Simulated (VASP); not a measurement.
Write the native input for VASP 6.6.1 that does the following.

- Task: single point
- Functional: r2SCAN
- Potentials or basis: VASP PAW PBE potentials, release 64 (Ti_sv)
- Cutoff: 520 eV
- k mesh: 10 × 10 × 6
- Occupations: gaussian, width 0.05 eV
- Spin: no spin polarisation
- Dipole correction: no
- Further INCAR settings: ALGO = Normal; EDIFF = 1e-06; NBANDS = 19

The system is Ti.

```
CELL_PARAMETERS angstrom
2.93624 0.00000 0.00000
-1.46812 2.54286 0.00000
0.00000 0.00000 4.63945
ATOMIC_POSITIONS crystal
Ti 0.33333 0.66667 0.25000
Ti 0.66667 0.33333 0.75000
```

The input as run:

POSCAR

```
Ti
1.0
    2.9362409734      0.0000000000      0.0000000000
   -1.4681204867      2.5428592746      0.0000000000
    0.0000000000      0.0000000000      4.6394514453
Ti
2
Direct
    0.3333333333      0.6666666667      0.2500000000
    0.6666666667      0.3333333333      0.7500000000
```

INCAR.step1

```
PREC = Accurate ; ENCUT = 520
ISMEAR = 0 ; SIGMA = 0.05
LREAL = F ; LASPH = T
NELM = 80 ; NBANDS = 19
GGA = PE ; ALGO = Normal
EDIFF = 1E-4 ; LWAVE = T
LCHARG = F
```

INCAR.step2

```
PREC = Accurate ; ENCUT = 520
EDIFF = 1E-6 ; ISMEAR = 0
SIGMA = 0.05 ; LREAL = F
LASPH = T ; NELM = 80
ALGO = Normal ; ISIF = 2
LWAVE = F ; LCHARG = F
METAGGA = R2SCAN ; LMIXTAU = T
NBANDS = 19 ; ISTART = 1
```

KPOINTS

```
Automatic mesh
0
Gamma
  10 10 6
```

Potentials or basis: VASP PAW PBE potentials, release 64 (Ti_sv).

The run is started by

```console
$ cat potpaw_PBE.64/Ti_sv/POTCAR > POTCAR
$ cp INCAR.step1 INCAR
$ mpirun -np 1 vasp_std > vasp.out
$ cp INCAR.step2 INCAR
$ mpirun -np 1 vasp_std > vasp.out
```

Results of the run:

```yaml
Pressure: 0.4 GPa
Band_gap_on_the_k_mesh: zero (bands 12 and 13 overlap by 1.21 eV)
```

Caveat: the PAW data sets were made with another functional, which shifts forces and pressure a little.

It took 100 s on 1 thread of Intel(R) Xeon(R) Platinum 8488C (Sapphire Rapids), on a shared host, peak memory 0.17 GiB.
